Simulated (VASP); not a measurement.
# CoSn (P6/mmm) in VASP: notebook, part 2 of 2

VASP 6.6.1. The steps go on from the part before.

## 3. Single point, PBE (17.47 Å³/atom)

This run uses another cell than the first one, of 17.47 Å³/atom.

The input, INCAR:

```
SYSTEM = CoSn
PREC = Accurate
ENCUT = 520
EDIFF = 1E-6
ISMEAR = 0
SIGMA = 0.05
LREAL = .FALSE.
LASPH = .TRUE.
NELM = 60
ALGO = Fast
ISIF = 2
LWAVE = .FALSE.
LCHARG = .FALSE.
GGA = PE
NBANDS = 44
```

The input, KPOINTS:

```
Automatic mesh
0
G
  10 10 10
  0 0 0
```

The input, POSCAR:

```
CoSn
1.0
    5.3307707150      0.0000000000      0.0000000000
   -2.6653853575      4.6165828610      0.0000000000
    0.0000000000      0.0000000000      4.2592223119
Co Sn
3 3
Direct
    0.0000000000      0.5000000000      0.0000000000
    0.5000000000      0.5000000000      0.0000000000
    0.5000000000      0.0000000000      0.0000000000
    0.6666666667      0.3333333333      0.5000000000
    0.3333333333      0.6666666667      0.5000000000
    0.0000000000      0.0000000000      0.0000000000
```

Potentials or basis: VASP PAW PBE potentials, release 64 (Co, Sn_d).

Command:

```console
$ cat potpaw_PBE.64/Co/POTCAR potpaw_PBE.64/Sn_d/POTCAR > POTCAR
$ mpirun -np 1 vasp_std > vasp.out
```

OUTCAR:

```text
SYSTEM = CoSn
   PREC = Accurate
   ENCUT = 520
   EDIFF = 1E-6
   ISMEAR = 0
   LREAL = .FALSE.
   LASPH = .TRUE.
   NELM = 60
   ISIF = 2
   GGA = PE

 ion  position               nearest neighbor table
   1  0.000  0.500  0.000-   4 2.63   5 2.63   4 2.63   5 2.63   2 2.67   2 2.67   6 2.67   6 2.67
                             3 2.67   3 2.67
   2  0.500  0.500  0.000-   4 2.63   5 2.63   4 2.63   5 2.63   1 2.67   1 2.67   6 2.67   3 2.67
                             3 2.67   6 2.67
   3  0.500  0.000  0.000-   4 2.63   5 2.63   4 2.63   5 2.63   6 2.67   6 2.67   1 2.67   2 2.67
                             2 2.67   1 2.67
   4  0.667  0.333  0.500-   1 2.63   1 2.63   3 2.63   3 2.63   2 2.63   2 2.63   5 3.08   5 3.08
                             5 3.08   6 3.74   6 3.74   6 3.74   6 3.74   6 3.74   6 3.74
   5  0.333  0.667  0.500-   1 2.63   1 2.63   3 2.63   3 2.63   2 2.63   2 2.63   4 3.08   4 3.08
                             4 3.08   6 3.74   6 3.74   6 3.74   6 3.74   6 3.74   6 3.74
   6  0.000  0.000  0.000-   3 2.67   3 2.67   1 2.67   1 2.67   2 2.67   2 2.67   5 3.74   4 3.74
                             5 3.74   4 3.74   4 3.74   5 3.74   5 3.74   4 3.74   5 3.74   5 3.74

  LATTYP: Found a hexagonal cell.
 ALAT       =     5.3307707150
 C/A-ratio  =     0.7989880900

  Lattice vectors:

 A1 = (   5.3307707150,   0.0000000000,   0.0000000000)
 A2 = (  -2.6653853575,   4.6165828610,   0.0000000000)
 A3 = (   0.0000000000,   0.0000000000,   4.2592223119)

Analysis of symmetry for initial positions (statically):
=====================================================================
 Subroutine PRICEL returns:
 Original cell was already a primitive cell.

 Routine SETGRP: Setting up the symmetry group for a
 hexagonal supercell.

 Subroutine GETGRP returns: Found 24 space group operations
 (whereof 24 operations were pure point group operations)
 out of a pool of 24 trial point group operations.

The static configuration has the point symmetry D_6h.

Analysis of symmetry for dynamics (positions and initial velocities):
=====================================================================
 Subroutine PRICEL returns:
 Original cell was already a primitive cell.

 Routine SETGRP: Setting up the symmetry group for a
 hexagonal supercell.

 Subroutine GETGRP returns: Found 24 space group operations
 (whereof 24 operations were pure point group operations)
 out of a pool of 24 trial point group operations.

The dynamic configuration has the point symmetry D_6h.

 Subroutine INISYM returns: Found 24 space group operations
 (whereof 24 operations are pure point group operations),
 and found     1 'primitive' translations

----------------------------------------------------------------------------------------

                                     Primitive cell

  volume of cell :     104.8192

  direct lattice vectors                    reciprocal lattice vectors
     5.330770715  0.000000000  0.000000000     0.187590135  0.108305215  0.000000000
    -2.665385357  4.616582861  0.000000000     0.000000000  0.216610430  0.000000000
     0.000000000  0.000000000  4.259222312     0.000000000  0.000000000  0.234784645

  length of vectors
     5.330770715  5.330770715  4.259222312     0.216610430  0.216610430  0.234784645
[... 49 lines left out ...]
  0.300000  0.000000  0.000000      6.000000
  0.400000 -0.000000  0.000000      6.000000
  0.500000  0.000000  0.000000      3.000000
[... 16 lines left out ...]
  0.300000  0.100000  0.100000     24.000000
  0.400000  0.100000  0.100000     24.000000
 [... further k-points ...]
   k-points           NKPTS =     84   k-points in BZ     NKDIM =     84   number of bands    NBANDS=     44
   number of dos      NEDOS =    301   number of ions     NIONS =      6
   total plane-waves  NPLWV =  51200
   dimension x,y,z NGX =    40 NGY =   40 NGZ =   32
   dimension x,y,z NGXF=    80 NGYF=   80 NGZF=   64
   ions per type =               3   3
   NGX,Y,Z   is equivalent  to a cutoff of  12.47, 12.47, 12.49 a.u.
   NGXF,Y,Z  is equivalent  to a cutoff of  24.95, 24.95, 24.98 a.u.
 SYSTEM =  CoSn
   PREC   = accura    normal or accurate (medium, high low for compatibility)
   ISTART =      0    job   : 0-new  1-cont  2-samecut
   ICHARG =      2    charge: 1-file 2-atom 10-const
   ISPIN  =      1    spin polarized calculation?
   LNONCOLLINEAR =      F non collinear calculations
   LSORBIT =      F    spin-orbit coupling
   LASPH  =      T    aspherical Exc in radial PAW
   ENCUT  =  520.0 eV  38.22 Ry    6.18 a.u.   9.91  9.91  7.92*2*pi/ulx,y,z
   NELM   =     60;   NELMIN=  2; NELMDL= -5     # of ELM steps
   EDIFF  = 0.1E-05   stopping-criterion for ELM
   LREAL  =      F    real-space projection
   EDIFFG = 0.1E-04   stopping-criterion for IOM
   NSW    =      0    number of steps for IOM
   IBRION =     -1    ionic relax: 0-MD 1-quasi-New 2-CG
   NFREE  =      0    steps in history (QN), initial steepest desc. (CG)
   ISIF   =      2    stress and relaxation
   ISYM   =      2    0-nonsym 1-usesym 2-fastsym
   POTIM  = 0.5000    time-step for ionic-motion
   TEBEG  =    0.0;   TEEND  =   0.0 temperature during run
   PSTRESS=    0.0 pullay stress
   NELECT =      69.0000    total number of electrons
   NUPDOWN=      -1.0000    fix difference up-down
   EMIN   =  10.00;   EMAX   =-10.00  energy-range for DOS
   EFERMI =   0.00;   METHOD = LEGACY
   ISMEAR =     0;   SIGMA  =   0.05  broadening in eV -4-tet -1-fermi 0-gaus
   EFERMI_NEDOS =   21; number of points for ismear=-14 and -15
   IALGO  =     68    algorithm
   IMIX   =      4    mixing-type and parameters
     AMIX     =   0.40;   BMIX     =  1.00
     AMIX_MAG =   1.60;   BMIX_MAG =  1.00
  volume/ion in A,a.u.               =      17.47       117.89
  Fermi-wavevector in a.u.,A,eV,Ry     =   1.424112  2.691182 27.593916  2.028096
  Thomas-Fermi vector in A             =   2.544638
   LORBIT       =      0    0 simple, 1 ext, 2 COOP (PROOUT), +10 PAW based schemes
   GGA     = PE    functional components
   LHFCALC =     F    Hartree Fock is set to
   AEXX    =    0.0000 exact exchange contribution
   IVDW    =     0    specifies the selected vdW correction
   LEPSILON=     F    determine dielectric tensor
   LRPA    =     F    only Hartree local field effects (RPA)
 non-spin polarized calculation
 RMM-DIIS sequential band-by-band and
 Gauss-broadening in eV      SIGMA  =   0.05
  energy-cutoff  :      520.00
  volume of cell :      104.82
 maximum number of plane-waves:      2850
 NGX is ok and might be reduce to    40

 number of electron      69.0000014 magnetization

 Free energy of the ion-electron system (eV)
  ---------------------------------------------------
  ext. energy  EPLUGINS =         0.00000000
  ---------------------------------------------------
  free energy    TOTEN  =       -33.23689616 eV

  energy without entropy =      -33.23509929  energy(sigma->0) =      -33.23599773

 E-fermi :   9.4859     XC(G=0): -11.6014

 val. band max:        9.4762062569   @ k =   0.3000   0.0000   0.3000
 cond. band min:       9.5166956092   @ k =   0.0000   0.0000   0.4000
 fundamental gap:      0.0404893523
 Fermi energy:         9.4859002499

 k-point     1 :       0.0000    0.0000    0.0000
  band No.  band energies     occupation
      1     -12.0196      2.00000
      2     -11.9092      2.00000
      3     -11.9092      2.00000
      4     -11.8782      2.00000
      5     -11.8782      2.00000
      6     -11.7727      2.00000
[... 1117 lines left out ...]
     43      14.3990      0.00000
     44      15.7394      0.00000

 [... further k-points ...]

------------------------ aborting loop because EDIFF is reached ----------------------------------------

  FORCE on cell =-STRESS in cart. coord.  units (eV):
  Direction    XX          YY          ZZ          XY          YZ          ZX
  --------------------------------------------------------------------------------------
  -------------------------------------------------------------------------------------
  Total       -1.5952976     -1.5952976     -1.6664038      0.0000000      0.0000000     -0.0000000
  in kB      -24.3843594    -24.3843594    -25.4712285      0.0000000      0.0000000     -0.0000000
  external PRESSURE =     -24.7466491 kB  Pullay stress =       0.0000000 kB

 VOLUME and BASIS-vectors are now :
 -----------------------------------------------------------------------------
  energy-cutoff  :      520.00
  volume of cell :      104.82
      direct lattice vectors                 reciprocal lattice vectors
     5.330770715  0.000000000  0.000000000     0.187590135  0.108305215  0.000000000
    -2.665385357  4.616582861  0.000000000     0.000000000  0.216610430  0.000000000
     0.000000000  0.000000000  4.259222312     0.000000000  0.000000000  0.234784645

 POSITION                                       TOTAL-FORCE (eV/Angst)
 -----------------------------------------------------------------------------------
     -1.33269      2.30829      0.00000         0.000000      0.000000      0.000000
      1.33269      2.30829      0.00000         0.000000      0.000000      0.000000
      2.66539      0.00000      0.00000         0.000000      0.000000      0.000000
      2.66539      1.53886      2.12961         0.000000      0.000000      0.000000
     -0.00000      3.07772      2.12961        -0.000000      0.000000     -0.000000
      0.00000      0.00000      0.00000         0.000000      0.000000      0.000000
 -----------------------------------------------------------------------------------
    total drift:                               -0.000000      0.000000     -0.000000

  FREE ENERGIE OF THE ION-ELECTRON SYSTEM (eV)
  ---------------------------------------------------
  free  energy   TOTEN  =       -33.2368961561 eV

  energy  without entropy=      -33.2350992942  energy(sigma->0) =      -33.23599773
```

OSZICAR:

```text
N       E                     dE             d eps       ncg     rms          rms(c)
DAV:   1     0.690524581869E+03    0.69052E+03   -0.31452E+04  7480   0.246E+03
DAV:   2     0.720331794865E+02   -0.61849E+03   -0.60040E+03  7392   0.600E+02
DAV:   3    -0.302453158627E+02   -0.10228E+03   -0.99198E+02  7532   0.222E+02
DAV:   4    -0.356164868358E+02   -0.53712E+01   -0.53251E+01  8384   0.565E+01
DAV:   5    -0.357809481037E+02   -0.16446E+00   -0.16438E+00  9912   0.907E+00    0.142E+01
RMM:   6    -0.377785563181E+02   -0.19976E+01   -0.29831E+01  7908   0.365E+01    0.166E+01
RMM:   7    -0.335050240979E+02    0.42735E+01   -0.91380E+00  7879   0.223E+01    0.424E+00
RMM:   8    -0.332329366311E+02    0.27209E+00   -0.77959E-01  8403   0.466E+00    0.792E-01
RMM:   9    -0.332352697262E+02   -0.23331E-02   -0.13687E-01 10509   0.209E+00    0.256E-01
RMM:  10    -0.332364787299E+02   -0.12090E-02   -0.26691E-02 11571   0.875E-01    0.159E-01
RMM:  11    -0.332367356447E+02   -0.25691E-03   -0.45196E-03 12039   0.411E-01    0.923E-02
RMM:  12    -0.332368633208E+02   -0.12768E-03   -0.11258E-03 12843   0.168E-01    0.270E-02
RMM:  13    -0.332368918451E+02   -0.28524E-04   -0.23925E-04 13231   0.707E-02    0.157E-02
RMM:  14    -0.332368940509E+02   -0.22058E-05   -0.42301E-05 11576   0.346E-02    0.607E-03
RMM:  15    -0.332368957742E+02   -0.17233E-05   -0.15612E-05  9976   0.181E-02    0.262E-03
RMM:  16    -0.332368961561E+02   -0.38184E-06   -0.40906E-06  5633   0.113E-02
   1 F= -.33236896E+02 E0= -.33235998E+02  d E =-.179686E-02
```

stdout:

```text
POSCAR found type information on POSCAR CoSn
 POSCAR found :  2 types and       6 ions
 scaLAPACK will be used
 LDA part: xc-table for (Slater+PW92), standard interpolation
 POSCAR, INCAR and KPOINTS ok, starting setup
 FFT: planning ... GRIDC
 FFT: planning ... GRID_SOFT
 FFT: planning ... GRID
 WAVECAR not read
 entering main loop
```

Run time: 3.7 min. Hardware: 1 thread of AMD EPYC 9R45 (Zen 5), shared host; peak memory 0.4 GiB.

Results:

```
Free energy            : -33.2369 eV
Pressure               : -2.5 GPa
Band gap on the k mesh : zero (an odd number of electrons rules out a gap without spin polarisation)
```

Levels at points of the mesh, in eV from the Fermi level:
| k point | band 31 | band 32 | band 33 | band 34 | band 35 | band 36 | band 37 | band 38 |
| --- | --- | --- | --- | --- | --- | --- | --- | --- |
| (0.00, 0.00, 0.00) | -0.41 | -0.41 | -0.38 | -0.38 | 0.50 | 0.55 | 1.32 | 1.32 |
| (0.50, 0.00, 0.00) | -0.60 | -0.39 | -0.38 | 0.70 | 0.99 | 1.57 | 1.75 | 2.34 |
| (0.00, 0.00, 0.50) | -0.89 | -0.47 | -0.46 | -0.46 | -0.37 | -0.37 | -0.11 | 0.50 |
| (0.50, 0.00, 0.50) | -0.90 | -0.66 | -0.46 | -0.41 | -0.37 | -0.13 | 0.43 | 1.21 |

Caveat: spin-orbit coupling is left out, which moves the levels of the heavy elements; the run has no spin polarisation. Spin polarisation is off, so any magnetic state and its effect on volume and gap are missing.

## 4. Single point, PBE (17.81 Å³/atom)

This run uses another cell than the first one, of 17.81 Å³/atom.

The input, INCAR:

```
ALGO = Fast ; EDIFF = 1E-7
ENCUT = 520 ; GGA = PE
ISIF = 2 ; ISMEAR = 0
LASPH = T ; LCHARG = F
LREAL = F ; LWAVE = F
NBANDS = 44 ; NELM = 60
PREC = Accurate ; SIGMA = 0.05
```

The input, KPOINTS:

```
k-points
0
Gamma
  10 10 10
```

Edit POSCAR of step 3 so:

```diff
@@ -2,5 +2,5 @@
 1.0
-    5.3307707150      0.0000000000      0.0000000000
-   -2.6653853575      4.6165828610      0.0000000000
-    0.0000000000      0.0000000000      4.2592223119
+    5.3653870792      0.0000000000      0.0000000000
+   -2.6826935396      4.6465615118      0.0000000000
+    0.0000000000      0.0000000000      4.2868803746
 Co Sn
```

Command:

```console
$ cat potpaw_PBE.64/Co/POTCAR potpaw_PBE.64/Sn_d/POTCAR > POTCAR
$ mpirun -np 1 vasp_std > vasp.out
```

Run time: 4.5 min. Hardware: 1 thread of AMD EPYC 9R45 (Zen 5), shared host; peak memory 0.4 GiB.

The run converged. Its results:

```yaml
Free_energy: -33.1919 eV
Pressure: -4.6 GPa
Band_gap_on_the_k_mesh: zero (an odd number of electrons rules out a gap without spin polarisation)
```

Stress tensor (GPa, compression positive):
```
-4.57  0.00  0.00
 0.00 -4.57  0.00
 0.00  0.00 -4.67
```

Levels at points of the mesh, in eV from the Fermi level:
```
           k point  band 32  band 33  band 34  band 35  band 36  band 37
(0.00, 0.00, 0.00)    -0.40    -0.37    -0.37     0.48     0.50     1.28
(0.50, 0.00, 0.00)    -0.38    -0.37     0.68     0.97     1.51     1.71
(0.00, 0.00, 0.50)    -0.46    -0.45    -0.45    -0.36    -0.36    -0.09
(0.50, 0.00, 0.50)    -0.65    -0.45    -0.40    -0.36    -0.14     0.43
```

Caveat: the cell stands under tension; spin-orbit coupling is left out, which moves the levels of the heavy elements; the run has no spin polarisation. Spin polarisation is off, so any magnetic state and its effect on volume and gap are missing.

## 5. The runs side by side

```csv
cell,further INCAR settings,gap on the mesh (eV),pressure (GPa)
"a = 5.296, b = 5.296, c = 4.231 Å, angles 90.0, 90.0, 120.0°, 6 atoms",ALGO = Fast; EDIFF = 1e-07; NBANDS = 44,none,-0.1
"a = 5.331, b = 5.331, c = 4.259 Å, angles 90.0, 90.0, 120.0°, 6 atoms",ALGO = Fast; EDIFF = 1e-06; NBANDS = 44,none,-2.5
"a = 5.365, b = 5.365, c = 4.287 Å, angles 90.0, 90.0, 120.0°, 6 atoms",ALGO = Fast; EDIFF = 1e-07; NBANDS = 44,none,-4.6
```

Alike in all rows: task single point; level PBE; potentials or basis VASP PAW PBE potentials, release 64 (Co, Sn_d); no spin polarisation; k mesh 10 × 10 × 10; cutoff (eV) 520; smearing gaussian 0.05 eV.

Caveats: spin-orbit coupling is left out, which moves the levels of the heavy elements; the run has no spin polarisation; the cell stands under tension (at least some runs).

Absolute energies hang on the potentials; compare differences alone.

The gap in the log of VASP goes by the Fermi energy; the results here count the filled bands.